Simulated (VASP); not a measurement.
Set up this calculation in VASP 6.6.1, as the native input.

```yaml
Task: single point
Functional: PBEsol
Potentials_or_basis: VASP PAW PBE potentials, release 64 (O, H, C)
Cutoff: 520 eV
k_mesh: 1 × 1 × 1
Occupations: fermi-dirac, width 0.05 eV
Spin: no spin polarisation
Dipole_correction: no
Further_INCAR_settings: ALGO = Normal; EDIFF = 1e-06; NBANDS = 38
```

The structure of H12CO5 lies in POSCAR:

```
H12CO5
1.0
    5.7184790000      0.0000000000      0.0000000000
    0.0000000000      5.7184790000      0.0000000000
    0.0000000000      0.0000000000      5.7184790000
O H C
5 12 1
Direct
    0.8691821724      0.1177935601      0.4984017603
    0.4416559019      0.0902687585      0.1606546076
    0.0588443186      0.5642584331      0.1926386370
    0.1455107206      0.9290932082      0.8272654319
    0.4943447375      0.8440705999      0.5499014686
    0.7019523898      0.0840258397      0.5248248704
    0.8610506395      0.2875240077      0.4817539769
    0.5925351829      0.1038213133      0.0780277413
    0.3167975261      0.0671682103      0.0293609542
    0.0901113740      0.6776277398      0.0639505715
    0.2045998595      0.4971077099      0.2632168449
    0.0324736700      1.0258322187      0.7294771914
    0.2624299224      0.8797269344      0.7067438737
    0.7006233651      0.6179964987      0.7231293496
    0.4505918444      0.9138094238      0.3957695744
    0.4961459157      0.4645815784      0.5345302483
    0.7347233416      0.6234699821      0.4102139747
    0.6123656308      0.6245192122      0.5539060299
```

One way to write it, as run:

INCAR

```
  PREC = Accurate
  ENCUT = 520
  EDIFF = 1E-6
  ISMEAR = -1
  SIGMA = 0.05
  LREAL = F
  LASPH = T
  NELM = 120
  ALGO = Normal
  ISIF = 2
  LWAVE = F
  LCHARG = T
  GGA = PS
  LELF = T
  LVHAR = T
  NBANDS = 38
  GGA_COMPAT = F
```

KPOINTS

```
Automatic mesh
0
Gamma
  1 1 1
```

Potentials or basis: VASP PAW PBE potentials, release 64 (O, H, C).

The run is started by

```sh
$ cat potpaw_PBE.64/O/POTCAR potpaw_PBE.64/H/POTCAR potpaw_PBE.64/C/POTCAR > POTCAR
$ mpirun -np 1 vasp_gam > vasp.out
```

Results of the run:

```
Pressure      : -1.2 GPa
Largest force : 1.576 eV/Å
```

Caveat: the k points lie up to 1.10 Å⁻¹ apart, too coarse for converged energies, forces and pressures; the atoms stand as in a frame of molecular dynamics; the PAW data sets were made with another functional, which shifts forces and pressure a little.

Run time: 26 s on 1 thread of AMD EPYC 7R43 64-Core Processor (Zen 3), on a shared host, peak memory 0.27 GiB.
